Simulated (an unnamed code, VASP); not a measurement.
**TaN in VASP and in the unnamed code**

```
CELL_PARAMETERS angstrom
-0.17042 2.06607 2.06607
2.06607 -0.17042 2.06607
2.06607 2.06607 -0.17042
ATOMIC_POSITIONS crystal
Ta 0.50000 0.50000 0.50000
N 0.00000 0.00000 0.00000
```

Alike in both runs: task single point; functional PBEsol; k mesh 20 × 20 × 20; occupations gaussian, width 0.15 eV; no spin polarisation.

|  | VASP | unnamed code |
| --- | --- | --- |
| version | VASP 6.6.1 | unnamed code |
| potentials or method | VASP PAW PBE potentials, release 64 (Ta_sv_GW, N) | scalar-relativistic, plane waves, PAW |
| plane-wave cutoff (eV) | 700 | 520 |
| valence electrons in the cell | 18 | 18 |

|  | VASP | unnamed code | unnamed code less VASP |
| --- | --- | --- | --- |
| gap on the k mesh at the Fermi level (eV) | none | none | - |
| pressure (GPa) | 22.9 | 22.4 | -0.47 |
| traceless stress, the component that is largest in VASP (GPa) | 7.40 | 7.47 | +0.069 |

VASP's potentials were made for PBE, not for PBEsol, and the unnamed code warns of the same on its side. A gap of «none» marks a metal or a gap that the smearing closes.

Neither program's run includes spin-orbit coupling.

How long it took:

|  | VASP | unnamed code |
| --- | --- | --- |
| wall time | not given | 5.5 s |
| run on | 1 core | 1 thread |
| processor | AMD EPYC 7R43 (Zen 3) | AMD EPYC 9R45 (Zen 5) |
| launch command | `mpirun -np 1 vasp_std > vasp.out` | `dft run input.yaml --threads 1 --pin off --max-ram 2048MiB --backend cpu --events-out ev --progress --plain --runs-dir out` |

Each time is that of a single run on a shared host, so it is rough. A run may also have computed things that aren't shown. The unnamed code was a development build.
